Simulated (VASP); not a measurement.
# La5N (F-43m) in VASP: a series of runs

La5N is run at these levels: PBE; tasks: single point, relaxation of cell and atoms.

All numbers are computed with VASP 6.6.1; they aren't measurements. Logs are shortened: lines on timing, memory, paths and dates and some standing lists are left out, and cuts for length are marked.

## (1) The cell of the first run

It takes space group F-43m (No. 216, cubic). Conventional cell: a = 9.171 Å, b = 9.171 Å, c = 9.171 Å, α = 90.00°, β = 90.00°, γ = 90.00°. La (site symmetry -43m) has 12 La at 3.80 Å and 4 N at 3.97 Å within 5.0 Å. La (site symmetry 3m) has 9 La at 3.21 to 3.80 Å and 3 N at 3.81 Å within 4.2 Å. N (site symmetry -43m) has 16 La at 3.81 to 3.97 Å within 5.0 Å.

The cell was generated, and may not be a known phase.

## (2) Single point, PBE

Contents of INCAR:

```
SYSTEM = La5N
PREC = Accurate
ENCUT = 520
EDIFF = 1E-6
ISMEAR = 0
SIGMA = 0.1
LREAL = .False.
LASPH = .True.
NELM = 80
ALGO = Normal
ISIF = 2
LWAVE = .False.
LCHARG = .False.
GGA = PE
NBANDS = 39
```

Contents of KPOINTS:

```
Automatic mesh
0
Gamma
  8 8 8
  0 0 0
```

Contents of POSCAR:

```
La5N
1.0
    0.0000000000      4.5852767213      4.5852767213
    4.5852767213      0.0000000000      4.5852767213
    4.5852767213      4.5852767213      0.0000000000
La N
5 1
Direct
    0.7500000000      0.7500000000      0.7500000000
    0.1238560196      0.6284319411      0.1238560196
    0.1238560196      0.1238560196      0.1238560196
    0.6284319411      0.1238560196      0.1238560196
    0.1238560196      0.1238560196      0.6284319411
    0.5000000000      0.5000000000      0.5000000000
```

Potentials or basis: VASP PAW PBE potentials, release 64 (La, N).

On the command line:

```
> cat potpaw_PBE.64/La/POTCAR potpaw_PBE.64/N/POTCAR > POTCAR
> mpirun -np 1 vasp_std > vasp.out
```

OUTCAR:

```text
SYSTEM = La5N
   PREC = Accurate
   ENCUT = 520
   EDIFF = 1E-6
   ISMEAR = 0
   LREAL = .False.
   LASPH = .True.
   NELM = 80
   ISIF = 2
   GGA = PE

 ion  position               nearest neighbor table
   1  0.750  0.750  0.750-
   2  0.124  0.628  0.124-   3 3.21   4 3.21   5 3.21   4 3.27   5 3.27   3 3.27
   3  0.124  0.124  0.124-   2 3.21   4 3.21   5 3.21   4 3.27   2 3.27   5 3.27
   4  0.628  0.124  0.124-   2 3.21   3 3.21   5 3.21   2 3.27   5 3.27   3 3.27
   5  0.124  0.124  0.628-   2 3.21   3 3.21   4 3.21   2 3.27   4 3.27   3 3.27
   6  0.500  0.500  0.500-

  LATTYP: Found a face centered cubic cell.
 ALAT       =     9.1705534426

  Lattice vectors:

 A1 = (   0.0000000000,   4.5852767213,   4.5852767213)
 A2 = (   4.5852767213,   0.0000000000,   4.5852767213)
 A3 = (   4.5852767213,   4.5852767213,   0.0000000000)

Analysis of symmetry for initial positions (statically):
=====================================================================
 Subroutine PRICEL returns:
 Original cell was already a primitive cell.

 Routine SETGRP: Setting up the symmetry group for a
 face centered cubic supercell.

 Subroutine GETGRP returns: Found 24 space group operations
 (whereof 24 operations were pure point group operations)
 out of a pool of 48 trial point group operations.

The static configuration has the point symmetry T_d .

Analysis of symmetry for dynamics (positions and initial velocities):
=====================================================================
 Subroutine PRICEL returns:
 Original cell was already a primitive cell.

 Routine SETGRP: Setting up the symmetry group for a
 face centered cubic supercell.

 Subroutine GETGRP returns: Found 24 space group operations
 (whereof 24 operations were pure point group operations)
 out of a pool of 48 trial point group operations.

The dynamic configuration has the point symmetry T_d .

 Subroutine INISYM returns: Found 24 space group operations
 (whereof 24 operations are pure point group operations),
 and found     1 'primitive' translations

----------------------------------------------------------------------------------------

                                     Primitive cell

  volume of cell :     192.8087

  direct lattice vectors                    reciprocal lattice vectors
     0.000000000  4.585276721  4.585276721    -0.109044673  0.109044673  0.109044673
     4.585276721  0.000000000  4.585276721     0.109044673 -0.109044673  0.109044673
     4.585276721  4.585276721  0.000000000     0.109044673  0.109044673 -0.109044673

  length of vectors
     6.484560526  6.484560526  6.484560526     0.188870914  0.188870914  0.188870914

  position of ions in fractional coordinates (direct lattice)
     0.750000000  0.750000000  0.750000000
     0.123856020  0.628431941  0.123856020
     0.123856020  0.123856020  0.123856020
     0.628431941  0.123856020  0.123856020
     0.123856020  0.123856020  0.628431941
     0.500000000  0.500000000  0.500000000

  ion indices of the primitive-cell ions
   primitive index   ion index
                 1           1
                 2           2
                 3           3
                 4           4
                 5           5
                 6           6

----------------------------------------------------------------------------------------

 KPOINTS: Automatic mesh

Automatic generation of k-mesh.
 Grid dimensions read from file:
 generate k-points for:    8    8    8

 Generating k-lattice:

  Cartesian coordinates                     Fractional coordinates (reciprocal lattice)
    -0.013630584  0.013630584  0.013630584     0.125000000  0.000000000  0.000000000
     0.013630584 -0.013630584  0.013630584     0.000000000  0.125000000  0.000000000
     0.013630584  0.013630584 -0.013630584     0.000000000  0.000000000  0.125000000

  Length of vectors
     0.023608864  0.023608864  0.023608864

  Shift w.r.t. Gamma in fractional coordinates (k-lattice)
     0.000000000  0.000000000  0.000000000

 Subroutine IBZKPT returns following result:
 ===========================================

 Found     29 irreducible k-points:

 Following reciprocal coordinates:
            Coordinates               Weight
  0.000000  0.000000  0.000000      1.000000
  0.125000  0.000000  0.000000      8.000000
  0.250000  0.000000  0.000000      8.000000
  0.375000  0.000000  0.000000      8.000000
  0.500000  0.000000  0.000000      4.000000
  0.125000  0.125000  0.000000      6.000000
[... 16 lines left out ...]
  0.500000  0.250000  0.125000     48.000000
 -0.375000  0.250000  0.125000     24.000000
 [... further k-points ...]
   k-points           NKPTS =     29   k-points in BZ     NKDIM =     29   number of bands    NBANDS=     39
   number of dos      NEDOS =    301   number of ions     NIONS =      6
   total plane-waves  NPLWV = 110592
   dimension x,y,z NGX =    48 NGY =   48 NGZ =   48
   dimension x,y,z NGXF=    96 NGYF=   96 NGZF=   96
   ions per type =               5   1
   NGX,Y,Z   is equivalent  to a cutoff of  12.31, 12.31, 12.31 a.u.
   NGXF,Y,Z  is equivalent  to a cutoff of  24.61, 24.61, 24.61 a.u.
 SYSTEM =  La5N
   PREC   = accura    normal or accurate (medium, high low for compatibility)
   ISTART =      0    job   : 0-new  1-cont  2-samecut
   ICHARG =      2    charge: 1-file 2-atom 10-const
   ISPIN  =      1    spin polarized calculation?
   LNONCOLLINEAR =      F non collinear calculations
   LSORBIT =      F    spin-orbit coupling
   LASPH  =      T    aspherical Exc in radial PAW
   ENCUT  =  520.0 eV  38.22 Ry    6.18 a.u.  12.06 12.06 12.06*2*pi/ulx,y,z
   NELM   =     80;   NELMIN=  2; NELMDL= -5     # of ELM steps
   EDIFF  = 0.1E-05   stopping-criterion for ELM
   LREAL  =      F    real-space projection
   EDIFFG = 0.1E-04   stopping-criterion for IOM
   NSW    =      0    number of steps for IOM
   IBRION =     -1    ionic relax: 0-MD 1-quasi-New 2-CG
   NFREE  =      0    steps in history (QN), initial steepest desc. (CG)
   ISIF   =      2    stress and relaxation
   ISYM   =      2    0-nonsym 1-usesym 2-fastsym
   POTIM  = 0.5000    time-step for ionic-motion
   TEBEG  =    0.0;   TEEND  =   0.0 temperature during run
   PSTRESS=    0.0 pullay stress
   NELECT =      60.0000    total number of electrons
   NUPDOWN=      -1.0000    fix difference up-down
   EMIN   =  10.00;   EMAX   =-10.00  energy-range for DOS
   EFERMI =   0.00;   METHOD = LEGACY
   ISMEAR =     0;   SIGMA  =   0.10  broadening in eV -4-tet -1-fermi 0-gaus
   EFERMI_NEDOS =   21; number of points for ismear=-14 and -15
   IALGO  =     38    algorithm
   IMIX   =      4    mixing-type and parameters
     AMIX     =   0.40;   BMIX     =  1.00
     AMIX_MAG =   1.60;   BMIX_MAG =  1.00
  volume/ion in A,a.u.               =      32.13       216.86
  Fermi-wavevector in a.u.,A,eV,Ry     =   1.109387  2.096437 16.745225  1.230739
  Thomas-Fermi vector in A             =   2.245926
   LORBIT       =      0    0 simple, 1 ext, 2 COOP (PROOUT), +10 PAW based schemes
   GGA     = PE    functional components
   LHFCALC =     F    Hartree Fock is set to
   AEXX    =    0.0000 exact exchange contribution
   IVDW    =     0    specifies the selected vdW correction
   LEPSILON=     F    determine dielectric tensor
   LRPA    =     F    only Hartree local field effects (RPA)
 non-spin polarized calculation
 Gauss-broadening in eV      SIGMA  =   0.10
  energy-cutoff  :      520.00
  volume of cell :      192.81
 maximum number of plane-waves:      5218
   NGX = 25   NGY = 25   NGZ = 25

 number of electron      60.0000002 magnetization

 Free energy of the ion-electron system (eV)
  ---------------------------------------------------
  ext. energy  EPLUGINS =         0.00000000
  ---------------------------------------------------
  free energy    TOTEN  =       -26.48870289 eV

  energy without entropy =      -26.42631039  energy(sigma->0) =      -26.45750664

 E-fermi :   7.4104     XC(G=0):  -9.5343

 val. band max:        7.4067759191   @ k =   0.2500   0.0000   0.0000
 cond. band min:       7.4194993297   @ k =  -0.3750   0.3750   0.1250
 fundamental gap:      0.0127234106
 Fermi energy:         7.4103771966

 k-point     1 :       0.0000    0.0000    0.0000
  band No.  band energies     occupation
      1     -25.5911      2.00000
      2     -25.4250      2.00000
      3     -24.9121      2.00000
      4     -24.9121      2.00000
      5     -24.9121      2.00000
      6     -11.1938      2.00000
[... 31 lines left out ...]
     38       8.9629      0.00000
     39       8.9673      0.00000

 k-point     2 :       0.1250    0.0000    0.0000
  band No.  band energies     occupation
      1     -25.5785      2.00000
      2     -25.4222      2.00000
      3     -24.9310      2.00000
      4     -24.9123      2.00000
      5     -24.9123      2.00000
      6     -11.1253      2.00000
[... 31 lines left out ...]
     38       8.9778      0.00000
     39       9.0589      0.00000

 k-point     3 :       0.2500    0.0000    0.0000
  band No.  band energies     occupation
      1     -25.5476      2.00000
      2     -25.4114      2.00000
      3     -24.9810      2.00000
      4     -24.9127      2.00000
      5     -24.9127      2.00000
      6     -10.9494      2.00000
[... 31 lines left out ...]
     38       8.9901      0.00000
     39       9.0537      0.00000

 k-point     4 :       0.3750    0.0000    0.0000
  band No.  band energies     occupation
      1     -25.5179      2.00000
      2     -25.3893      2.00000
      3     -25.0410      2.00000
      4     -24.9131      2.00000
      5     -24.9131      2.00000
      6     -10.7605      2.00000
[... 31 lines left out ...]
     38       8.9812      0.00000
     39       9.0184      0.00000
[... 754 lines left out ...]
     38       8.7328      0.00000
     39       8.9530      0.00000

 k-point    23 :       0.5000    0.2500    0.1250
  band No.  band energies     occupation
      1     -25.5091      2.00000
      2     -25.3583      2.00000
      3     -25.0855      2.00000
      4     -24.9137      2.00000
      5     -24.9131      2.00000
      6     -10.5808      2.00000
[... 31 lines left out ...]
     38       8.7555      0.00000
     39       8.9068      0.00000

 k-point    24 :      -0.3750    0.2500    0.1250
  band No.  band energies     occupation
      1     -25.5027      2.00000
      2     -25.3349      2.00000
      3     -25.1181      2.00000
      4     -24.9139      2.00000
      5     -24.9131      2.00000
      6     -10.4868      2.00000
[... 31 lines left out ...]
     38       8.7585      0.00000
     39       8.9166      0.00000

 [... further k-points ...]

------------------------ aborting loop because EDIFF is reached ----------------------------------------

  FORCE on cell =-STRESS in cart. coord.  units (eV):
  Direction    XX          YY          ZZ          XY          YZ          ZX
  --------------------------------------------------------------------------------------
  -------------------------------------------------------------------------------------
  Total        0.0091058      0.0091058      0.0091058      0.0000000      0.0000000      0.0000000
  in kB        0.0756663      0.0756663      0.0756663      0.0000000      0.0000000      0.0000000
  external PRESSURE =       0.0756663 kB  Pullay stress =       0.0000000 kB

 VOLUME and BASIS-vectors are now :
 -----------------------------------------------------------------------------
  energy-cutoff  :      520.00
  volume of cell :      192.81
      direct lattice vectors                 reciprocal lattice vectors
     0.000000000  4.585276721  4.585276721    -0.109044673  0.109044673  0.109044673
     4.585276721  0.000000000  4.585276721     0.109044673 -0.109044673  0.109044673
     4.585276721  4.585276721  0.000000000     0.109044673  0.109044673 -0.109044673

 POSITION                                       TOTAL-FORCE (eV/Angst)
 -----------------------------------------------------------------------------------
      6.87792      6.87792      6.87792         0.000000      0.000000      0.000000
      3.44945      1.13583      3.44945         0.005583     -0.005583      0.005583
      1.13583      1.13583      1.13583        -0.005583     -0.005583     -0.005583
      1.13583      3.44945      3.44945        -0.005583      0.005583      0.005583
      3.44945      3.44945      1.13583         0.005583      0.005583     -0.005583
      4.58528      4.58528      4.58528         0.000000      0.000000      0.000000
 -----------------------------------------------------------------------------------
    total drift:                                0.000001      0.000001      0.000001

  FREE ENERGIE OF THE ION-ELECTRON SYSTEM (eV)
  ---------------------------------------------------
  free  energy   TOTEN  =       -26.4887028896 eV

  energy  without entropy=      -26.4263103944  energy(sigma->0) =      -26.45750664
```

Run time: 2.9 min. Hardware: 1 thread of Intel Xeon 6975P-C (Granite Rapids), shared host; peak memory 0.42 GiB.

Results:

- Free energy: -26.4887 eV
- Pressure: 0.0 GPa
- Largest force: 0.010 eV/Å
- Band gap on the k mesh: zero (bands 30 and 31 overlap by 0.33 eV)

Forces on the atoms (eV/Å):
```
La   0.000  0.000  0.000
La   0.006 -0.006  0.006
La  -0.006 -0.006 -0.006
La  -0.006  0.006  0.006
La   0.006  0.006 -0.006
N    0.000  0.000  0.000
```

Caveat: spin-orbit coupling is left out, which moves the levels of the heavy elements.

[end of part 1 of 2]
